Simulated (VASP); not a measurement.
# BaTiO3 (Cm) in VASP: single point with r2SCAN

Aim: the single point of BaTiO3 with r2SCAN.

Program: VASP 6.6.1. These are calculated values, not measurements. Logs are shortened: lines on timing, memory, paths and dates and some standing lists are left out, and cuts for length are marked.

## (1) The cell of the first run

Symmetry: Cm, No. 8, monoclinic system. The conventional cell has a = 5.701 Å, b = 5.680 Å, c = 13.571 Å, α = 90.00°, β = 90.26°, γ = 90.00°. Within 3.7 Å of Ba (site symmetry m) lie 8 O at 2.78 to 2.93 Å and 4 Ti at 3.40 to 3.51 Å. Ba (site symmetry m) has 12 O at 2.78 to 2.93 Å and 8 Ti at 3.40 to 3.59 Å within 3.7 Å. Ba (site symmetry m) has 12 O at 2.78 to 2.93 Å and 8 Ti at 3.40 to 3.59 Å within 3.7 Å. Within 2.5 Å of Ti (site symmetry m) lie 5 O at 1.87 to 2.16 Å. Within 2.5 Å of Ti (site symmetry m) lie 6 O at 1.87 to 2.16 Å. Ti (site symmetry m) has 6 O at 1.87 to 2.16 Å within 2.5 Å. O (site symmetry 1) has 2 Ti at 1.87 to 2.16 Å within 2.5 Å. Within 2.5 Å of O (site symmetry 1) lie 2 Ti at 1.87 to 2.16 Å.

## (2) Single point, r2SCAN (the distance across one plane changed)

POSCAR

```
BaTiO3
1.0
    2.8400536680     -1.6397057497     -2.3314328258
    0.0000000000      3.2794114995     -2.3314328258
    9.5827226147      5.5325874811      7.8572104649
Ba Ti O
3 3 9
Direct
    0.9961215393      0.9961215393      0.8172699072
    0.9969148384      0.9969148384      0.2242901689
    0.9965181888      0.9965181888      0.5207800381
    0.4836450759      0.4836450759      0.0800368025
    0.4832484264      0.4832484264      0.3765266717
    0.4828517769      0.4828517769      0.6730165408
    0.5101497814      0.0197436915      0.0721815417
    0.5097531319      0.0193470420      0.3686714108
    0.5093564824      0.0189503925      0.6651612799
    0.0197436915      0.5101497814      0.0721815417
    0.0193470420      0.5097531319      0.3686714108
    0.0189503925      0.5093564824      0.6651612799
    0.5099552621      0.5099552621      0.2175819791
    0.5095586126      0.5095586126      0.5140718482
    0.5091619631      0.5091619631      0.8105617173
```

INCAR.step1

```
SYSTEM = BaTiO3
PREC = Accurate
ENCUT = 520
ISMEAR = 0
SIGMA = 0.05
LREAL = Auto
LASPH = .True.
NELM = 80
NBANDS = 73
GGA = PE
ALGO = Normal
EDIFF = 1E-4
LWAVE = .True.
LCHARG = .False.
```

INCAR.step2

```
SYSTEM = BaTiO3
PREC = Accurate
ENCUT = 520
EDIFF = 1E-7
ISMEAR = 0
SIGMA = 0.05
LREAL = Auto
LASPH = .True.
NELM = 80
ALGO = Normal
ISIF = 2
LWAVE = .False.
LCHARG = .False.
METAGGA = R2SCAN
LMIXTAU = .True.
NBANDS = 73
ISTART = 1
```

KPOINTS

```
Automatic mesh
0
Gamma
  6 6 2
  0 0 0
```

Potentials or basis: VASP PAW PBE potentials, release 64 (Ba_sv, Ti_sv, O).

The run is started by

```console
> cat potpaw_PBE.64/Ba_sv/POTCAR potpaw_PBE.64/Ti_sv/POTCAR potpaw_PBE.64/O/POTCAR > POTCAR
> cp INCAR.step1 INCAR
> mpirun -np 1 vasp_std > vasp.out
> cp INCAR.step2 INCAR
> mpirun -np 1 vasp_std > vasp.out
```

OUTCAR:

```text
SYSTEM = BaTiO3
   PREC = Accurate
   ENCUT = 520
   EDIFF = 1E-7
   ISMEAR = 0
   LREAL = Auto
   LASPH = .True.
   NELM = 80
   ISIF = 2
   METAGGA = R2SCAN
   ISTART = 1

 ion  position               nearest neighbor table
   1  0.996  0.996  0.817-  15 2.78  15 2.84  15 2.84   9 2.84  12 2.84   9 2.93  12 2.93  15 2.93
                             6 3.40   6 3.45   6 3.45   6 3.51   3 4.02
   2  0.997  0.997  0.224-  13 2.78   8 2.78  11 2.78   7 2.84  10 2.84  13 2.84  13 2.84   8 2.84
                            11 2.84   7 2.93  10 2.93  13 2.93   4 3.40   4 3.45   4 3.45   5 3.45
   3  0.997  0.997  0.521-   9 2.78  12 2.78  14 2.78   9 2.84  12 2.84  14 2.84  14 2.84   8 2.84
                            11 2.84   8 2.93  11 2.93  14 2.93   5 3.40   5 3.45   5 3.45   6 3.45
   4  0.484  0.484  0.080-  10 1.87   7 1.87  13 1.87  10 2.16   7 2.16   2 3.40   2 3.45   2 3.45
                             2 3.51
   5  0.483  0.483  0.377-  14 1.87  11 1.87   8 1.87  11 2.16   8 2.16  13 2.16   3 3.40   3 3.45
                             3 3.45   2 3.45   3 3.51   2 3.51   2 3.51   2 3.59
   6  0.483  0.483  0.673-  15 1.87  12 1.87   9 1.87  12 2.16   9 2.16  14 2.16   1 3.40   1 3.45
                             1 3.45   3 3.45   1 3.51   3 3.51   3 3.51   3 3.59
   7  0.510  0.020  0.072-   4 1.87   4 2.16   2 2.84   2 2.93
   8  0.510  0.019  0.369-   5 1.87   5 2.16   2 2.78   3 2.84   2 2.84   3 2.93
   9  0.509  0.019  0.665-   6 1.87   6 2.16   3 2.78   3 2.84   1 2.84   1 2.93
  10  0.020  0.510  0.072-   4 1.87   4 2.16   2 2.84   2 2.93
  11  0.019  0.510  0.369-   5 1.87   5 2.16   2 2.78   3 2.84   2 2.84   3 2.93
  12  0.019  0.509  0.665-   6 1.87   6 2.16   3 2.78   3 2.84   1 2.84   1 2.93
  13  0.510  0.510  0.218-   4 1.87   5 2.16   2 2.78   2 2.84   2 2.84   2 2.93
  14  0.510  0.510  0.514-   5 1.87   6 2.16   3 2.78   3 2.84   3 2.84   3 2.93
  15  0.509  0.509  0.811-   6 1.87   1 2.78   1 2.84   1 2.84   1 2.93

  LATTYP: Found a base centered monoclinic cell.
 ALAT       =     5.7006013602
 B/A-ratio  =     0.9964049364
 C/A-ratio  =     2.3806377452
 COS(beta)  =    -0.0045222353

  Lattice vectors:

 A1 = (   2.8400536680,  -1.6397057497,  -2.3314328258)
 A2 = (   0.0000000000,   3.2794114995,  -2.3314328258)
 A3 = (   9.5827226147,   5.5325874811,   7.8572104649)

Analysis of symmetry for initial positions (statically):
=====================================================================
 Subroutine PRICEL returns:
 Original cell was already a primitive cell.

 Routine SETGRP: Setting up the symmetry group for a
 base centered monoclinic supercell.

 Subroutine GETGRP returns: Found  2 space group operations
 (whereof  2 operations were pure point group operations)
 out of a pool of  4 trial point group operations.

The static configuration has the point symmetry C_1h.

Analysis of symmetry for dynamics (positions and initial velocities):
=====================================================================
 Subroutine PRICEL returns:
 Original cell was already a primitive cell.

 Routine SETGRP: Setting up the symmetry group for a
 base centered monoclinic supercell.

 Subroutine GETGRP returns: Found  2 space group operations
 (whereof  2 operations were pure point group operations)
 out of a pool of  4 trial point group operations.

The dynamic configuration has the point symmetry C_1h.

 Subroutine INISYM returns: Found  2 space group operations
 (whereof  2 operations are pure point group operations),
 and found     1 'primitive' translations

----------------------------------------------------------------------------------------

                                     Primitive cell

  volume of cell :     219.7135

  direct lattice vectors                    reciprocal lattice vectors
     2.840053668 -1.639705750 -2.331432826     0.175983180 -0.101684571 -0.143030306
     0.000000000  3.279411500 -2.331432826    -0.000069831  0.203248190 -0.143030306
     9.582722615  5.532587481  7.857210465     0.052197934  0.030136491  0.042390223

  length of vectors
     4.023694671  4.023694671 13.571066769     0.248530682  0.248530682  0.073686928

  position of ions in fractional coordinates (direct lattice)
     0.996121539  0.996121539  0.817269907
     0.996914838  0.996914838  0.224290169
[... 46 lines left out ...]

  Length of vectors
     0.041421780  0.041421780  0.036843464

  Shift w.r.t. Gamma in fractional coordinates (k-lattice)
     0.000000000  0.000000000  0.000000000

 Subroutine IBZKPT returns following result:
 ===========================================

 Found     26 irreducible k-points:

 Following reciprocal coordinates:
            Coordinates               Weight
  0.000000  0.000000  0.000000      1.000000
  0.166667 -0.000000  0.000000      4.000000
  0.333333 -0.000000  0.000000      4.000000
  0.500000  0.000000  0.000000      2.000000
  0.166667  0.166667  0.000000      2.000000
  0.333333  0.166667  0.000000      4.000000
[... 16 lines left out ...]
  0.333333  0.333333  0.500000      2.000000
  0.500000  0.333333  0.500000      4.000000
 [... further k-points ...]
   k-points           NKPTS =     26   k-points in BZ     NKDIM =     26   number of bands    NBANDS=     73
   number of dos      NEDOS =    301   number of ions     NIONS =     15
   total plane-waves  NPLWV =  97200
   dimension x,y,z NGX =    30 NGY =   30 NGZ =  108
   dimension x,y,z NGXF=    60 NGYF=   60 NGZF=  216
   ions per type =               3   3   9
   NGX,Y,Z   is equivalent  to a cutoff of  12.40, 12.40, 13.23 a.u.
   NGXF,Y,Z  is equivalent  to a cutoff of  24.79, 24.79, 26.46 a.u.
 SYSTEM =  BaTiO3
   PREC   = accura    normal or accurate (medium, high low for compatibility)
   ISTART =      1    job   : 0-new  1-cont  2-samecut
   ICHARG =      0    charge: 1-file 2-atom 10-const
   ISPIN  =      1    spin polarized calculation?
   LNONCOLLINEAR =      F non collinear calculations
   LSORBIT =      F    spin-orbit coupling
   LASPH  =      T    aspherical Exc in radial PAW
   ENCUT  =  520.0 eV  38.22 Ry    6.18 a.u.   7.48  7.48 25.23*2*pi/ulx,y,z
   NELM   =     80;   NELMIN=  2; NELMDL=  0     # of ELM steps
   EDIFF  = 0.1E-06   stopping-criterion for ELM
   LREAL  =      T    real-space projection
   EDIFFG = 0.1E-05   stopping-criterion for IOM
   NSW    =      0    number of steps for IOM
   IBRION =     -1    ionic relax: 0-MD 1-quasi-New 2-CG
   NFREE  =      0    steps in history (QN), initial steepest desc. (CG)
   ISIF   =      2    stress and relaxation
   ISYM   =      2    0-nonsym 1-usesym 2-fastsym
   POTIM  = 0.5000    time-step for ionic-motion
   TEBEG  =    0.0;   TEEND  =   0.0 temperature during run
   PSTRESS=    0.0 pullay stress
   NELECT =     120.0000    total number of electrons
   NUPDOWN=      -1.0000    fix difference up-down
   EMIN   =  10.00;   EMAX   =-10.00  energy-range for DOS
   EFERMI =   0.00;   METHOD = LEGACY
   ISMEAR =     0;   SIGMA  =   0.05  broadening in eV -4-tet -1-fermi 0-gaus
   EFERMI_NEDOS =   21; number of points for ismear=-14 and -15
   IALGO  =     38    algorithm
   IMIX   =      4    mixing-type and parameters
     AMIX     =   0.40;   BMIX     =  1.00
     AMIX_MAG =   1.60;   BMIX_MAG =  1.00
  volume/ion in A,a.u.               =      14.65        98.85
  Fermi-wavevector in a.u.,A,eV,Ry     =   1.338186  2.528804 24.364503  1.790740
  Thomas-Fermi vector in A             =   2.466676
   LORBIT       =      0    0 simple, 1 ext, 2 COOP (PROOUT), +10 PAW based schemes
   METAGGA = R2SCAN    functional components
   LHFCALC =     F    Hartree Fock is set to
   AEXX    =    0.0000 exact exchange contribution
   IVDW    =     0    specifies the selected vdW correction
   LEPSILON=     F    determine dielectric tensor
   LRPA    =     F    only Hartree local field effects (RPA)
 non-spin polarized calculation
 Gauss-broadening in eV      SIGMA  =   0.05
  energy-cutoff  :      520.00
  volume of cell :      219.71
 maximum number of plane-waves:      5971
 NGX is ok and might be reduce to    30

 number of electron     120.0000032 magnetization

 Free energy of the ion-electron system (eV)
  ---------------------------------------------------
  ext. energy  EPLUGINS =         0.00000000
  ---------------------------------------------------
  free energy    TOTEN  =      -221.25726729 eV

  energy without entropy =     -221.25726729  energy(sigma->0) =     -221.25726729

 E-fermi :   3.7424     XC(G=0): -10.9916

 val. band max:        3.3905458385   @ k =   0.5000   0.5000   0.0000
 cond. band min:       5.1670130647   @ k =  -0.0000  -0.0000   0.5000
 fundamental gap:      1.7764672262
 Fermi energy:         3.7424454469

 k-point     1 :       0.0000    0.0000    0.0000
  band No.  band energies     occupation
      1     -56.1960      2.00000
      2     -56.0697      2.00000
      3     -55.7905      2.00000
      4     -31.4255      2.00000
      5     -31.4204      2.00000
      6     -31.3950      2.00000
[... 1789 lines left out ...]
     71       8.2111      0.00000
     72       8.6276      0.00000

 [... further k-points ...]

 [bands above 72 left out]

------------------------ aborting loop because EDIFF is reached ----------------------------------------

  FORCE on cell =-STRESS in cart. coord.  units (eV):
  Direction    XX          YY          ZZ          XY          YZ          ZX
  --------------------------------------------------------------------------------------
  -------------------------------------------------------------------------------------
  Total       -3.1584705     -2.6948906     -2.5126391     -0.4014720     -0.1165705     -0.2018994
  in kB      -23.0319466    -19.6514663    -18.3224665     -2.9275819     -0.8500463     -1.4722744
  external PRESSURE =     -20.3352931 kB  Pullay stress =       0.0000000 kB

 VOLUME and BASIS-vectors are now :
 -----------------------------------------------------------------------------
  energy-cutoff  :      520.00
  volume of cell :      219.71
      direct lattice vectors                 reciprocal lattice vectors
     2.840053668 -1.639705750 -2.331432826     0.175983180 -0.101684571 -0.143030306
     0.000000000  3.279411500 -2.331432826    -0.000069831  0.203248190 -0.143030306
     9.582722615  5.532587481  7.857210465     0.052197934  0.030136491  0.042390223

 POSITION                                       TOTAL-FORCE (eV/Angst)
 -----------------------------------------------------------------------------------
     10.66071      6.15496      1.77668         0.463656      0.267692      0.408620
      4.98060      2.87555     -2.88618        -0.553996     -0.319850     -0.484199
      7.82066      4.51526     -0.55475        -0.189003     -0.109121     -0.173830
      2.14055      1.23585     -1.62631         0.961600      0.555180      0.992430
      4.98060      2.87555      0.70513        -0.169072     -0.097613     -0.262290
      7.82066      4.51526      3.03656         0.360104      0.207906     -0.150151
      2.14055     -0.37240     -0.66827        -0.460247     -0.204992     -0.550430
      4.98060      1.26731      1.66317         0.103232     -0.006650      0.146729
      7.82066      2.90701      3.99460         0.203221     -0.111110      0.300307
      0.74777      2.03997     -0.66827        -0.407652     -0.296090     -0.550430
      3.58782      3.67967      1.66317         0.045857      0.092727      0.146729
      6.42788      5.31938      3.99460         0.005387      0.231550      0.300307
      3.53333      2.03997     -0.66827        -0.234261     -0.135251     -0.014155
      6.37338      3.67967      1.66317         0.154568      0.089240      0.128398
      9.21344      5.31938      3.99460        -0.283393     -0.163617     -0.238034
 -----------------------------------------------------------------------------------
    total drift:                                0.060604      0.034990      0.016849

  FREE ENERGIE OF THE ION-ELECTRON SYSTEM (eV)
  ---------------------------------------------------
  free  energy   TOTEN  =      -221.2572672936 eV

  energy  without entropy=     -221.2572672936  energy(sigma->0) =     -221.25726729
```

Wall time 79 min (1 thread of AMD EPYC 7R13, shared host); peak memory 0.49 GiB.

Results:

```yaml
Free_energy: -221.2573 eV
Pressure: -2.0 GPa
Largest_force: 1.489 eV/Å
Band_gap_on_the_k_mesh: 1.78 eV (least direct gap 2.68 eV)
```

Forces on the atoms (eV/Å):
```
Ba   0.464  0.268  0.409
Ba  -0.554 -0.320 -0.484
Ba  -0.189 -0.109 -0.174
Ti   0.962  0.555  0.992
Ti  -0.169 -0.098 -0.262
Ti   0.360  0.208 -0.150
O   -0.460 -0.205 -0.550
O    0.103 -0.007  0.147
O    0.203 -0.111  0.300
O   -0.408 -0.296 -0.550
O    0.046  0.093  0.147
O    0.005  0.232  0.300
O   -0.234 -0.135 -0.014
O    0.155  0.089  0.128
O   -0.283 -0.164 -0.238
```

Caveat: the cell differs from its parent crystal (the distance across one plane changed); the PAW data sets were made with another functional, which shifts forces and pressure a little; spin-orbit coupling is left out, which moves the levels of the heavy elements. A k mesh can miss the band edges.
